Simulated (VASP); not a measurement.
Ta: elastic constants with LDA

Crystal: Ta.

```xyz
1
Lattice="-1.6513 1.6513 1.6513 1.6513 -1.6513 1.6513 1.6513 1.6513 -1.6513" Properties=species:S:1:pos:R:3 pbc="T T T"
Ta    0.0000    0.0000    0.0000
```

- Program: VASP 6.6.1
- Task: elastic constants
- Functional: LDA
- Potentials or basis: VASP PAW LDA potentials, release 64 (Ta_pv)
- Cutoff: 600 eV
- k mesh: 8 × 8 × 8
- Occupations: fermi-dirac, width 0.05 eV
- Spin: no spin polarisation
- Dipole correction: no
- Ions in elastic constants: relaxed
- Further INCAR settings: ALGO = Normal; EDIFF = 1e-08; IBRION = 6; POTIM = 0.015; NSW = 1; ISIF = 3

| Quantity | Value |
| --- | --- |
| Elastic constants C11, C12, C44 | 274, 149, 101 GPa |
| Voigt bulk modulus | 191 GPa |

Elastic tensor in Voigt notation (GPa, in the Cartesian axes of the cell as first typed):
```
274 149 149   0   0   0
149 274 149   0   0   0
149 149 274   0   0   0
  0   0   0 101   0   0
  0   0   0   0 101   0
  0   0   0   0   0 101
```

Clamped-ion elastic tensor (GPa):
```
274 149 149   0   0   0
149 274 149   0   0   0
149 149 274   0   0   0
  0   0   0 101   0   0
  0   0   0   0 101   0
  0   0   0   0   0 101
```

Wall time 90 s on 1 thread of AMD EPYC 9R45 96-Core Processor (Zen 5), with other jobs on the host, peak memory 0.16 GiB.

Note on the elastic constants: the cell is under a tension of 9.8 GPa (a pressure of −9.8 GPa), the mean of the first three numbers on the first "in kB" line of OUTCAR. VASP's IBRION = 6 tables leave the pressure out of the nine constants of the upper-left block (C11, C12, …, C33). This is a convention, and it matters only for a stressed cell: the moduli and the test of stability need the slopes of stress against strain, which include it. So 9.8 GPa was taken from those nine, and the others, such as C44, are unchanged. That makes C11 274 GPa in place of 284, and the Voigt bulk modulus 191 GPa in place of 201.

Caveat: the cell is under stress, which shifts elastic constants.
